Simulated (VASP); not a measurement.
# InAs in VASP: further runs, part 2 of 2

VASP 6.6.1.

## 3. Single point, PBE

INCAR

```
PREC = Accurate ; ENCUT = 520
EDIFF = 1E-6 ; ISMEAR = -1
SIGMA = 0.02 ; LREAL = False
LASPH = True ; NELM = 60
ALGO = Normal ; ISIF = 2
LWAVE = False ; LCHARG = True
LDIPOL = True ; IDIPOL = 3
DIPOL = 0.5 0.5 0.500 ; GGA = PE
LELF = True ; LVHAR = True
LVACPOTAV = True ; NBANDS = 26
```

KPOINTS

```
Automatic mesh
0
Gamma
  6 4 1
```

POSCAR

```
InAs
1.0
    4.3748353789      0.0000000000      0.0000000000
    0.0000000000      6.1869515260      0.0000000000
    0.0000000000      0.0000000000     18.1874000000
In As
2 2
Direct
    0.0000000000      0.8387170709      0.4819328601
    0.5000000000      0.3385235160      0.5180351692
    0.5000000000      0.6613783878      0.4245757690
    0.0000000000      0.1613810253      0.5754562016
```

Potentials or basis: VASP PAW PBE potentials, release 64 (In_d, As).

The run is started by

```
$ cat potpaw_PBE.64/In_d/POTCAR potpaw_PBE.64/As/POTCAR > POTCAR
$ mpirun -np 1 vasp_std > vasp.out
```

OUTCAR:

```text
PREC = Accurate
   ENCUT = 520
   EDIFF = 1E-6
   ISMEAR = -1
   LREAL = False
   LASPH = True
   NELM = 60
   ISIF = 2
   GGA = PE

 ion  position               nearest neighbor table
   1  0.000  0.839  0.482-   4 2.62   3 2.66   3 2.66   2 3.84   2 3.84   2 3.85   2 3.85
   2  0.500  0.339  0.518-   3 2.62   4 2.66   4 2.66   1 3.84   1 3.84   1 3.85   1 3.85
   3  0.500  0.661  0.425-   2 2.62   1 2.66   1 2.66
   4  0.000  0.161  0.575-   1 2.62   2 2.66   2 2.66

  LATTYP: Found a simple orthorhombic cell.
 ALAT       =     4.3748353789
 B/A-ratio  =     1.4142135624
 C/A-ratio  =     4.1572764287

  Lattice vectors:

 A1 = (   4.3748353789,   0.0000000000,   0.0000000000)
 A2 = (   0.0000000000,   6.1869515260,   0.0000000000)
 A3 = (   0.0000000000,   0.0000000000,  18.1874000000)

Analysis of symmetry for initial positions (statically):
=====================================================================
 Subroutine PRICEL returns:
 Original cell was already a primitive cell.

 Routine SETGRP: Setting up the symmetry group for a
 simple orthorhombic supercell.

 Subroutine GETGRP returns: Found  2 space group operations
 (whereof  2 operations were pure point group operations)
 out of a pool of  8 trial point group operations.

The static configuration has the point symmetry C_1h.

Analysis of symmetry for dynamics (positions and initial velocities):
=====================================================================
 Subroutine PRICEL returns:
 Original cell was already a primitive cell.

 Routine SETGRP: Setting up the symmetry group for a
 simple orthorhombic supercell.

 Subroutine GETGRP returns: Found  2 space group operations
 (whereof  2 operations were pure point group operations)
 out of a pool of  8 trial point group operations.

The dynamic configuration has the point symmetry C_1h.

 Subroutine INISYM returns: Found  2 space group operations
 (whereof  2 operations are pure point group operations),
 and found     1 'primitive' translations
[... 109 lines left out ...]
  Thomas-Fermi vector in A             =   1.764305
   LORBIT       =      0    0 simple, 1 ext, 2 COOP (PROOUT), +10 PAW based schemes
   GGA     = PE    functional components
   LHFCALC =     F    Hartree Fock is set to
   AEXX    =    0.0000 exact exchange contribution
   IVDW    =     0    specifies the selected vdW correction
   LEPSILON=     F    determine dielectric tensor
   LRPA    =     F    only Hartree local field effects (RPA)
 non-spin polarized calculation
  energy-cutoff  :      520.00
  volume of cell :      492.28
 maximum number of plane-waves:     13304
 NGX is ok and might be reduce to    36
   NGX = 17   NGY = 23   NGZ = 67

 dipolmoment           0.000000      0.000000      0.000088 electrons x Angstroem

 number of electron      36.0000000 magnetization

 dipolmoment           0.000000      0.000000     -0.000103 electrons x Angstroem

 Free energy of the ion-electron system (eV)
  ---------------------------------------------------
  ext. energy  EPLUGINS =         0.00000000
  ---------------------------------------------------
  free energy    TOTEN  =       -14.21744700 eV

  energy without entropy =      -14.21744700  energy(sigma->0) =      -14.21744700

 E-fermi :  -2.5168     XC(G=0):  -2.8299

 val. band max:       -2.9653672680   @ k =   0.0000   0.0000   0.0000
 cond. band min:      -1.4382288558   @ k =   0.0000   0.0000   0.0000
 fundamental gap:      1.5271384122
 Fermi energy:        -2.5167735448

 k-point     1 :       0.0000    0.0000    0.0000
  band No.  band energies     occupation
      1     -17.2328      2.00000
      2     -17.1479      2.00000
      3     -17.0707      2.00000
      4     -17.0701      2.00000
      5     -17.0634      2.00000
      6     -17.0264      2.00000
[... 337 lines left out ...]
     25       3.2600      0.00000
     26       3.2621      0.00000

------------------------ aborting loop because EDIFF is reached ----------------------------------------

  FORCE on cell =-STRESS in cart. coord.  units (eV):
  Direction    XX          YY          ZZ          XY          YZ          ZX
  --------------------------------------------------------------------------------------
  -------------------------------------------------------------------------------------
  Total       -1.9389305     -0.0044353     -0.0001279      0.0000000      0.0010065      0.0000000
  in kB       -6.3105001     -0.0144351     -0.0004164      0.0000000      0.0032757      0.0000000
  external PRESSURE =      -2.1084505 kB  Pullay stress =       0.0000000 kB

 VOLUME and BASIS-vectors are now :
 -----------------------------------------------------------------------------
  energy-cutoff  :      520.00
  volume of cell :      492.28
      direct lattice vectors                 reciprocal lattice vectors
     4.374835379  0.000000000  0.000000000     0.228580030  0.000000000  0.000000000
     0.000000000  6.186951526  0.000000000     0.000000000  0.161630489  0.000000000
     0.000000000  0.000000000 18.187400000     0.000000000  0.000000000  0.054983120

 POSITION                                       TOTAL-FORCE (eV/Angst)
 -----------------------------------------------------------------------------------
      0.00000      5.18910      8.76511         0.000000     -0.002293      0.005713
      2.18742      2.09443      9.42171         0.000000      0.003576     -0.003517
      2.18742      4.09192      7.72193         0.000000     -0.000321     -0.010201
      0.00000      0.99846     10.46605         0.000000     -0.000963      0.008004
 -----------------------------------------------------------------------------------
    total drift:                                0.000000      0.000039     -0.000012

  FREE ENERGIE OF THE ION-ELECTRON SYSTEM (eV)
  ---------------------------------------------------
  free  energy   TOTEN  =       -14.2174470037 eV

  energy  without entropy=      -14.2174470037  energy(sigma->0) =      -14.21744700

 vacuum level on the upper side and lower side of the slab         2.136         2.137
```

OSZICAR:

```text
N       E                     dE             d eps       ncg     rms          rms(c)
DAV:   1     0.257980515751E+03    0.25798E+03   -0.13562E+04   680   0.103E+03
DAV:   2     0.106708707414E+02   -0.24731E+03   -0.24219E+03   728   0.264E+02
DAV:   3    -0.140695670609E+02   -0.24740E+02   -0.24610E+02   784   0.107E+02
[... 15 lines left out ...]
DAV:  19    -0.142174327804E+02   -0.26400E-04   -0.15257E-06   588   0.516E-03    0.912E-04
DAV:  20    -0.142174406667E+02   -0.78863E-05   -0.22755E-07   578   0.282E-03    0.635E-04
DAV:  21    -0.142174450780E+02   -0.44113E-05   -0.11630E-07   528   0.172E-03    0.174E-04
DAV:  22    -0.142174463488E+02   -0.12708E-05   -0.27261E-08   566   0.672E-04    0.122E-04
DAV:  23    -0.142174470037E+02   -0.65490E-06   -0.14809E-08   498   0.551E-04
   1 F= -.14217447E+02 E0= -.14217447E+02  d E =-.708832E-11
```

stdout:

```text
POSCAR found type information on POSCAR InAs
 POSCAR found :  2 types and       4 ions
 scaLAPACK will be used
 LDA part: xc-table for (Slater+PW92), standard interpolation
 POSCAR, INCAR and KPOINTS ok, starting setup
 FFT: planning ... GRIDC
 FFT: planning ... GRID_SOFT
 FFT: planning ... GRID
 WAVECAR not read
 entering main loop
 -----------------------------------------------------------------------------
|                                                                             |
|           W    W    AA    RRRRR   N    N  II  N    N   GGGG   !!!           |
|           W    W   A  A   R    R  NN   N  II  NN   N  G    G  !!!           |
|           W    W  A    A  R    R  N N  N  II  N N  N  G       !!!           |
|           W WW W  AAAAAA  RRRRR   N  N N  II  N  N N  G  GGG   !            |
|           WW  WW  A    A  R   R   N   NN  II  N   NN  G    G                |
|           W    W  A    A  R    R  N    N  II  N    N   GGGG   !!!           |
|                                                                             |
|     Did not find any points to average over, which means that no vacuum     |
|     field-free region was found. Please increase the size of  your cell     |
|     in the dimension of the dipole correction to obtain accurate            |
|     workfunction values.                                                    |
|                                                                             |
 -----------------------------------------------------------------------------
```

It took 2.6 min on 1 thread of Intel Xeon Platinum 8488C (Sapphire Rapids), shared host; peak memory 0.59 GiB.

What came out:

```yaml
Free_energy: -14.2174 eV
Largest_force: 0.010 eV/Å
Band_gap_on_the_k_mesh: 1.53 eV
```

Forces on the atoms (eV/Å):
```
In   0.000 -0.002  0.006
In   0.000  0.004 -0.004
As   0.000  0.000 -0.010
As   0.000 -0.001  0.008
```

Levels at points of the mesh, in eV from the valence-band top:
| k point | band 15 | band 16 | band 17 | band 18 | band 19 | band 20 | band 21 | band 22 |
| --- | --- | --- | --- | --- | --- | --- | --- | --- |
| (0.00, 0.00, 0.00) | -1.37 | -1.33 | -0.91 | 0.00 | 1.53 | 1.73 | 2.23 | 4.33 |
| (0.50, 0.00, 0.00) | -1.78 | -1.78 | -0.74 | -0.74 | 1.77 | 1.77 | 2.82 | 2.82 |
| (0.00, 0.50, 0.00) | -0.72 | -0.72 | -0.43 | -0.42 | 1.54 | 1.55 | 3.25 | 3.26 |
| (0.50, 0.50, 0.00) | -1.46 | -1.46 | -1.26 | -1.26 | 2.62 | 2.62 | 3.04 | 3.04 |

Caveat: spin-orbit coupling is left out, which moves the levels of the heavy elements.

## 4. Relaxation of the atoms, PBE

INCAR

```
SYSTEM = InAs
PREC = Accurate
ENCUT = 520
EDIFF = 1E-6
ISMEAR = -1
SIGMA = 0.02
LREAL = .FALSE.
LASPH = .TRUE.
NELM = 60
ALGO = Normal
ISIF = 2
LWAVE = .FALSE.
LCHARG = .FALSE.
LDIPOL = .TRUE.
IDIPOL = 3
DIPOL = 0.5 0.5 0.500
GGA = PE
IBRION = 2
NSW = 32
EDIFFG = -0.01
```

KPOINTS

```
Automatic mesh
0
G
  6 4 1
  0 0 0
```

POSCAR is that of step 3.

Potentials or basis: VASP PAW PBE potentials, release 64 (In_d, As).

The run is started by

```
$ cat potpaw_PBE.64/In_d/POTCAR potpaw_PBE.64/As/POTCAR > POTCAR
$ mpirun -np 1 vasp_std > vasp.out
```

OUTCAR:

```text
SYSTEM = InAs
   PREC = Accurate
   ENCUT = 520
   EDIFF = 1E-6
   ISMEAR = -1
   LREAL = .FALSE.
   LASPH = .TRUE.
   NELM = 60
   ISIF = 2
   GGA = PE
   IBRION = 2
   NSW = 32
   EDIFFG = -0.01

 ion  position               nearest neighbor table
   1  0.000  0.839  0.482-   4 2.62   3 2.66   3 2.66   2 3.84   2 3.84   2 3.85   2 3.85
   2  0.500  0.339  0.518-   3 2.62   4 2.66   4 2.66   1 3.84   1 3.84   1 3.85   1 3.85
   3  0.500  0.661  0.425-   2 2.62   1 2.66   1 2.66
   4  0.000  0.161  0.575-   1 2.62   2 2.66   2 2.66

  LATTYP: Found a simple orthorhombic cell.
 ALAT       =     4.3748353789
 B/A-ratio  =     1.4142135624
 C/A-ratio  =     4.1572764287

  Lattice vectors:

 A1 = (   4.3748353789,   0.0000000000,   0.0000000000)
 A2 = (   0.0000000000,   6.1869515260,   0.0000000000)
 A3 = (   0.0000000000,   0.0000000000,  18.1874000000)

Analysis of symmetry for initial positions (statically):
=====================================================================
 Subroutine PRICEL returns:
 Original cell was already a primitive cell.

 Routine SETGRP: Setting up the symmetry group for a
 simple orthorhombic supercell.

 Subroutine GETGRP returns: Found  2 space group operations
 (whereof  2 operations were pure point group operations)
 out of a pool of  8 trial point group operations.

The static configuration has the point symmetry C_1h.

Analysis of symmetry for dynamics (positions and initial velocities):
=====================================================================
 Subroutine PRICEL returns:
 Original cell was already a primitive cell.

 Routine SETGRP: Setting up the symmetry group for a
 simple orthorhombic supercell.

 Subroutine GETGRP returns: Found  2 space group operations
 (whereof  2 operations were pure point group operations)
 out of a pool of  8 trial point group operations.

The dynamic configuration has the point symmetry C_1h.

 Subroutine INISYM returns: Found  2 space group operations
 (whereof  2 operations are pure point group operations),
 and found     1 'primitive' translations

----------------------------------------------------------------------------------------

                                     Primitive cell

  volume of cell :     492.2764

  direct lattice vectors                    reciprocal lattice vectors
     4.374835379  0.000000000  0.000000000     0.228580030  0.000000000  0.000000000
     0.000000000  6.186951526  0.000000000     0.000000000  0.161630489  0.000000000
     0.000000000  0.000000000 18.187400000     0.000000000  0.000000000  0.054983120

  length of vectors
[... 109 lines left out ...]
 NGX is ok and might be reduce to    36
   NGX = 17   NGY = 23   NGZ = 67

 dipolmoment           0.000000      0.000000      0.000026 electrons x Angstroem

--------------------------------------- Ionic step        1  -------------------------------------------

 number of electron      36.0000000 magnetization

 Free energy of the ion-electron system (eV)
  ---------------------------------------------------
  ext. energy  EPLUGINS =         0.00000000
  ---------------------------------------------------
  free energy    TOTEN  =       -14.21744657 eV

  energy without entropy =      -14.21744657  energy(sigma->0) =      -14.21744657

------------------------ aborting loop because EDIFF is reached ----------------------------------------

  FORCE on cell =-STRESS in cart. coord.  units (eV):
  Direction    XX          YY          ZZ          XY          YZ          ZX
  --------------------------------------------------------------------------------------
  -------------------------------------------------------------------------------------
  Total       -1.9389772     -0.0044300     -0.0000465      0.0000000      0.0010035      0.0000000
  in kB       -6.3106520     -0.0144179     -0.0001512      0.0000000      0.0032661      0.0000000
  external PRESSURE =      -2.1084071 kB  Pullay stress =       0.0000000 kB

 VOLUME and BASIS-vectors are now :
 -----------------------------------------------------------------------------
  energy-cutoff  :      520.00
  volume of cell :      492.28
      direct lattice vectors                 reciprocal lattice vectors
     4.374835379  0.000000000  0.000000000     0.228580030  0.000000000  0.000000000
     0.000000000  6.186951526  0.000000000     0.000000000  0.161630489  0.000000000
     0.000000000  0.000000000 18.187400000     0.000000000  0.000000000  0.054983120

 POSITION                                       TOTAL-FORCE (eV/Angst)
 -----------------------------------------------------------------------------------
      0.00000      5.18910      8.76511         0.000000     -0.002290      0.005710
      2.18742      2.09443      9.42171         0.000000      0.003578     -0.003506
      2.18742      4.09192      7.72193         0.000000     -0.000323     -0.010189
      0.00000      0.99846     10.46605         0.000000     -0.000965      0.007984
 -----------------------------------------------------------------------------------
    total drift:                                0.000000      0.000048      0.000002

  FREE ENERGIE OF THE ION-ELECTRON SYSTEM (eV)
  ---------------------------------------------------
  free  energy   TOTEN  =       -14.2174465747 eV

  energy  without entropy=      -14.2174465746  energy(sigma->0) =      -14.21744657

--------------------------------------- Ionic step        2  -------------------------------------------

 number of electron      36.0000000 magnetization

 dipolmoment           0.000000      0.000000     -0.000092 electrons x Angstroem

 Free energy of the ion-electron system (eV)
  ---------------------------------------------------
  ext. energy  EPLUGINS =         0.00000000
  ---------------------------------------------------
  free energy    TOTEN  =       -14.21745653 eV

  energy without entropy =      -14.21745653  energy(sigma->0) =      -14.21745653

 E-fermi :  -2.5452     XC(G=0):  -2.8287

 val. band max:       -2.9645199522   @ k =   0.0000   0.0000   0.0000
 cond. band min:      -1.4381693478   @ k =   0.0000   0.0000   0.0000
 fundamental gap:      1.5263506044
 Fermi energy:        -2.5451728305

 k-point     1 :       0.0000    0.0000    0.0000
  band No.  band energies     occupation
      1     -17.2326      2.00000
      2     -17.1476      2.00000
      3     -17.0705      2.00000
      4     -17.0700      2.00000
      5     -17.0631      2.00000
      6     -17.0262      2.00000
[... 289 lines left out ...]
     21       0.0730      0.00000
     22       0.0757      0.00000

------------------------ aborting loop because EDIFF is reached ----------------------------------------

 vacuum level on the upper side and lower side of the slab       (xc-potential included)        -0.083        -0.082

  FORCE on cell =-STRESS in cart. coord.  units (eV):
  Direction    XX          YY          ZZ          XY          YZ          ZX
  --------------------------------------------------------------------------------------
  -------------------------------------------------------------------------------------
  Total       -1.9487509     -0.0125356     -0.0103457      0.0000000      0.0008902      0.0000000
  in kB       -6.3424619     -0.0407988     -0.0336714      0.0000000      0.0028973      0.0000000
  external PRESSURE =      -2.1389773 kB  Pullay stress =       0.0000000 kB

 VOLUME and BASIS-vectors are now :
 -----------------------------------------------------------------------------
  energy-cutoff  :      520.00
  volume of cell :      492.28
      direct lattice vectors                 reciprocal lattice vectors
     4.374835379  0.000000000  0.000000000     0.228580030  0.000000000  0.000000000
     0.000000000  6.186951526  0.000000000     0.000000000  0.161630489  0.000000000
     0.000000000  0.000000000 18.187400000     0.000000000  0.000000000  0.054983120

 POSITION                                       TOTAL-FORCE (eV/Angst)
 -----------------------------------------------------------------------------------
      0.00000      5.18899      8.76538         0.000000     -0.001321      0.002222
      2.18742      2.09460      9.42154         0.000000      0.000474     -0.000656
      2.18742      4.09190      7.72144         0.000000      0.000607     -0.007985
      0.00000      0.99841     10.46644         0.000000      0.000241      0.006419
 -----------------------------------------------------------------------------------
    total drift:                                0.000000     -0.000682     -0.001096

  FREE ENERGIE OF THE ION-ELECTRON SYSTEM (eV)
  ---------------------------------------------------
  free  energy   TOTEN  =       -14.2174565323 eV

  energy  without entropy=      -14.2174565323  energy(sigma->0) =      -14.21745653

 reached required accuracy - stopping structural energy minimisation

 vacuum level on the upper side and lower side of the slab         2.055         2.056
```

Run time: 4.9 min. Hardware: 1 thread of Oxide Virtual Turin-like, shared host; peak memory 0.59 GiB.

Results:

- Free energy: -14.2175 eV
- Energy gained by relaxing: 0.0 meV/atom
- Ionic steps: 2
- Largest force after relaxing: 0.008 eV/Å
- Band gap on the k mesh: 1.53 eV

Forces in eV/Å, atoms in the order of the input:
```
In   0.000 -0.001  0.002
In   0.000  0.000 -0.001
As   0.000  0.001 -0.008
As   0.000  0.000  0.006
```

Final structure:
```cif
data_structure
_symmetry_space_group_name_H-M 'P 1'
_symmetry_Int_Tables_number 1
_cell_length_a 4.3748
_cell_length_b 6.1870
_cell_length_c 18.1874
_cell_angle_alpha 90.000
_cell_angle_beta 90.000
_cell_angle_gamma 90.000
_cell_volume 492.28
loop_
_atom_site_label
_atom_site_type_symbol
_atom_site_fract_x
_atom_site_fract_y
_atom_site_fract_z
_atom_site_occupancy
In1 In 0.00000 0.83870 0.48195 1
In2 In 0.50000 0.33855 0.51803 1
As1 As 0.50000 0.66138 0.42455 1
As2 As 0.00000 0.16137 0.57548 1
```

Levels at points of the mesh, in eV from the valence-band top:
```
           k point  band 16  band 17  band 18  band 19  band 20  band 21
(0.00, 0.00, 0.00)    -1.33    -0.91     0.00     1.53     1.73     2.23
(0.50, 0.00, 0.00)    -1.78    -0.74    -0.74     1.77     1.77     2.81
(0.00, 0.50, 0.00)    -0.72    -0.43    -0.43     1.54     1.54     3.25
(0.50, 0.50, 0.00)    -1.46    -1.26    -1.26     2.62     2.62     3.04
```

Caveat: spin-orbit coupling is left out, which moves the levels of the heavy elements.

## 5. Summary

```tsv
task	cell	gap on the mesh (eV)	largest force (eV/Å)
single point	as given, atomic positions A	0.97	0.85
single point	as given, atomic positions B	1.53	0.01
relaxation of the atoms	atoms relaxed, atomic positions B	1.53	0.01
```

Alike in all rows: level PBE; potentials or basis VASP PAW PBE potentials, release 64 (In_d, As); no spin polarisation; k mesh 6 × 4 × 1; cutoff (eV) 520; smearing fermi-dirac 0.02 eV.

Caveats: spin-orbit coupling is left out, which moves the levels of the heavy elements.

Absolute energies hang on the potentials; compare differences alone.
